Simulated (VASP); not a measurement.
TaS2, 3 atoms in the cell. The cell holds a slab with vacuum, 3 atoms: a = 3.339 Å, b = 3.339 Å, c = 20.098 Å, α = 90.00°, β = 90.00°, γ = 120.00°. 

- Program: VASP 6.6.1
- Task: single point
- Functional: PBE
- Dispersion: D3(BJ)
- Potentials or basis: VASP PAW PBE potentials, release 64 (S, Ta_pv)
- Cutoff: 400 eV
- k mesh: 12 × 12 × 1
- Occupations: gaussian, width 0.05 eV
- Spin: no spin polarisation
- Dipole correction: yes
- Further INCAR settings: ALGO = Normal; EDIFF = 1e-06; NBANDS = 18; NELMDL = -8

Potentials or basis: VASP PAW PBE potentials, release 64 (S, Ta_pv).

Run with:

```bash
$ cat potpaw_PBE.64/S/POTCAR potpaw_PBE.64/Ta_pv/POTCAR > POTCAR
$ mpirun -np 1 vasp_std > vasp.out
```

Hardware: 1 thread of Intel Xeon 8481C, with other jobs on the host.

Q: Estimate the wall time of this run.

A: Wall time 3.5 min on 1 thread of Intel Xeon 8481C, on a shared host, peak memory 0.32 GiB. Counts: scf iterations 25, k points 43.
